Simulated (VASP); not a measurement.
Here is a VASP 6.6.1 calculation.

POSCAR

```
In
1.0
    0.0000000000      2.3954566354      2.3954566354
    2.3954566354      0.0000000000      2.3954566354
    2.3954566354      2.3954566354      0.0000000000
In
1
Direct
    0.0000000000      0.0000000000      0.0000000000
```

The input INCAR.step1:

```
SYSTEM = In
  PREC = Accurate
  ENCUT = 520
  EDIFF = 1E-6
  ISMEAR = 0
  SIGMA = 0.05
  LREAL = .False.
  LASPH = .True.
  NELM = 150
  ALGO = Normal
  ISIF = 2
  LWAVE = .False.
  LCHARG = .True.
  MAGMOM = 0 0 0
  LSORBIT = .True.
  GGA_COMPAT = .False.
  LORBMOM = .True.
  GGA = PE
  NBANDS = 24
```

The input KPOINTS.step1:

```
regular mesh
0
Gamma
  16 16 16
  0 0 0
```

Contents of INCAR.step2:

```
SYSTEM = In
  PREC = Accurate
  ENCUT = 520
  EDIFF = 1E-6
  ISMEAR = -5
  SIGMA = 0.05
  LREAL = .False.
  LASPH = .True.
  NELM = 150
  ALGO = Normal
  ISIF = 2
  LWAVE = .False.
  LCHARG = .False.
  MAGMOM = 0 0 0
  LORBIT = 11
  LSORBIT = .True.
  GGA_COMPAT = .False.
  LORBMOM = .True.
  GGA = PE
  NEDOS = 1001
  ICHARG = 11
```

The input KPOINTS.step2:

```
regular mesh
0
Gamma
  24 24 24
  0 0 0
```

Potentials or basis: VASP PAW PBE potentials, release 64 (In_d).

Command:

```sh
$ cat potpaw_PBE.64/In_d/POTCAR > POTCAR
$ cp INCAR.step1 INCAR
$ cp KPOINTS.step1 KPOINTS
$ mpirun -np 1 vasp_ncl > vasp.out
$ cp INCAR.step2 INCAR
$ cp KPOINTS.step2 KPOINTS
$ mpirun -np 1 vasp_ncl > vasp.out
```

(1) Predict the net moment.

## Answers

(1) 0.00 μB per cell.

Cost: the VASP run behind this took 18 min of wall time on one MPI rank of AMD EPYC 7R43 (Zen 3). The host was shared, so the time is rough.
